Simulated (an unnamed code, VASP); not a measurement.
## MgB4C: VASP beside the unnamed code

```xyz
6
Lattice="2.8555 -3.0297 0.0000 2.8555 3.0297 0.0000 0.0000 0.0000 3.3819" Properties=species:S:1:pos:R:3 pbc="T T T"
Mg    0.0000    0.0000    1.6909
B     2.8555   -1.4043    2.5795
B     2.8555    1.4043    2.5795
B     2.8555   -1.4043    0.8024
B     2.8555    1.4043    0.8024
C     0.0000    0.0000    0.0000
```

Alike in both runs: task relaxation of cell and atoms; functional PBE; k mesh 4 × 4 × 6; occupations gaussian, width 0.1 eV; no spin polarisation.

|  | VASP | unnamed code |
| --- | --- | --- |
| version | VASP 6.6.1 | unnamed code |
| potentials or method | VASP PAW PBE potentials, release 64 (Mg, B, C), cutoff 600 eV | scalar-relativistic, plane waves, PAW |
| valence electrons in the cell | 18 | 26 |

The unnamed code gave:

* gap on the k mesh at the Fermi level, each at its own relaxed structure (eV): none
* relaxed volume (Å³/atom): 14.95
* relaxed cell length with the largest relative difference (Å): 5.188

Task: What did VASP give for the same quantities?

Result: gap on the k mesh at the Fermi level, each at its own relaxed structure (eV): none; relaxed volume (Å³/atom): 8.15; relaxed cell length with the largest relative difference (Å): 3.035.

A gap of «none» marks a metal or a gap that the smearing closes. One of these differences is far larger than is usual between the two programs; its cause wasn't traced. VASP's potentials hold 18 valence electrons a cell and the unnamed code's 26, so a difference there can come from the potentials and not from the codes.

The k mesh is coarse, so the values compare programs but aren't converged. Noted on VASP's run: the volume moved by over 15 %.

Time and hardware:

|  | VASP | unnamed code |
| --- | --- | --- |
| wall time | not given | 25 s |
| run on | 1 core | 1 thread |
| processor | Intel Xeon Platinum 8488C (Sapphire Rapids) | Intel Xeon 6975P-C (Granite Rapids) |
| launch command | `mpirun -np 1 vasp_std > vasp.out` | `dft run input.yaml --threads 1 --pin off --max-ram 2048MiB --backend cpu --events-out ev --progress --plain --runs-dir out` |

Each time is that of a single run on a host shared with other jobs, which can slow it. The unnamed code's time covers its whole relaxation, of 18 steps. The unnamed code was a development build. These times show the scale of the cost.
